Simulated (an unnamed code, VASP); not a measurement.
**Be3ZnSe4: VASP beside the unnamed code**

```
Be Zn Se
1.0
     5.30641    0.00000    0.00000
     0.00000    5.30641    0.00000
     0.00000    0.00000    5.30641
Be Zn Se
3 1 4
Direct
  0.50000 0.00000 0.00000
  0.00000 0.00000 0.50000
  0.00000 0.50000 0.00000
  0.50000 0.50000 0.50000
  0.75000 0.25000 0.75000
  0.75000 0.75000 0.25000
  0.25000 0.25000 0.25000
  0.25000 0.75000 0.75000
```

Alike in both runs: task relaxation of cell and atoms; functional PBE; k mesh 4 × 4 × 4; occupations gaussian, width 0.1 eV; no spin polarisation.

```csv
,VASP,unnamed code
version,VASP 6.6.1,unnamed code
potentials or method,"VASP PAW PBE potentials, release 64 (Be, Zn, Se)","scalar-relativistic, plane waves, PAW"
plane-wave cutoff (eV),600,420
valence electrons in the cell,42,82
```

The unnamed code gave:

```
gap on the k mesh at the Fermi level, each at its own relaxed structure (eV)  : 2.75
relaxed volume (Å³/atom)                                                      : 18.82
relaxed length of the cell vector where the two differ most in proportion (Å) : 5.320
```

Task: What did VASP give for the same quantities?

Result: gap on the k mesh at the Fermi level, each at its own relaxed structure (eV): 2.75; relaxed volume (Å³/atom): 18.84; relaxed length of the cell vector where the two differ most in proportion (Å): 5.322.

VASP's potentials hold 42 valence electrons a cell and the unnamed code's 82, so a difference there can come from the potentials and not from the codes.

Run times:

|  | VASP | unnamed code |
| --- | --- | --- |
| wall time | not given | 16 s |
| run on | 1 core | 1 thread |
| processor | AMD EPYC 7R13 (Zen 3) | Intel Xeon 6975P-C (Granite Rapids) |
| launch command | `mpirun -np 1 vasp_std > vasp.out` | `dft run input.yaml --threads 1 --pin off --max-ram 2560MiB --backend cpu --events-out ev --progress --plain --runs-dir out` |

Each run was timed once on a shared host, so it is rough. The unnamed code's time covers its whole relaxation, of 5 steps. The unnamed code was a development build.
